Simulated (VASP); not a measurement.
Input of a VASP 6.6.1 run:

The input POSCAR:

```
H2S
1.0
   12.3255669104      0.0000000000      0.0000000000
    0.0000000000     12.8255669104      0.0000000000
    0.0000000000      0.0000000000     13.3255669104
S H
1 2
Direct
    0.5294691500      0.5110600700      0.4594833100
    0.5162436300      0.4312875900      0.5244762600
    0.4663476000      0.5742980600      0.5158113300
```

The input INCAR.step1:

```
SYSTEM = H2S
PREC = Accurate ; ENCUT = 440
ISMEAR = 0 ; SIGMA = 0.005
LREAL = .FALSE. ; LASPH = .TRUE.
NELM = 120 ; NBANDS = 11
GGA = PE ; ALGO = Normal
EDIFF = 1E-5 ; LWAVE = .TRUE.
LCHARG = .FALSE. ; GGA_COMPAT = .FALSE.
NELMDL = -8
```

The input INCAR.step2:

```
SYSTEM = H2S
PREC = Accurate ; ENCUT = 440
EDIFF = 1E-6 ; ISMEAR = 0
SIGMA = 0.005 ; LREAL = .FALSE.
LASPH = .TRUE. ; NELM = 120
ALGO = Normal ; ISIF = 2
LWAVE = .FALSE. ; LCHARG = .TRUE.
METAGGA = R2SCAN ; LMIXTAU = .TRUE.
LELF = .TRUE. ; LVHAR = .TRUE.
NBANDS = 11 ; ISTART = 1
GGA_COMPAT = .FALSE.
```

Contents of KPOINTS:

```
Automatic mesh
0
G
  1 1 1
  0 0 0
```

Potentials or basis: VASP PAW PBE potentials, release 64 (S, H).

Launch:

```sh
$ cat potpaw_PBE.64/S/POTCAR potpaw_PBE.64/H/POTCAR > POTCAR
$ cp INCAR.step1 INCAR
$ mpirun -np 1 vasp_gam > vasp.out
$ cp INCAR.step2 INCAR
$ mpirun -np 1 vasp_gam > vasp.out
```

Problem. Predict the largest force.

Solution. 0.422 eV/Å.

Problem. What does it give for the gap between the frontier levels?

Solution. 6.21 eV.

Forces in eV/Å, atoms in the order of the input:
```
S   -0.217 -0.028  0.361
H    0.040  0.204 -0.184
H    0.177 -0.176 -0.177
```

Caveat: the PAW data sets were made with another functional, which shifts forces and pressure a little.

The r2SCAN single point behind this (3 atoms in its input) took 6.3 min (wall time) on one MPI rank of AMD EPYC 7R43 (Zen 3). The host was shared with other jobs.
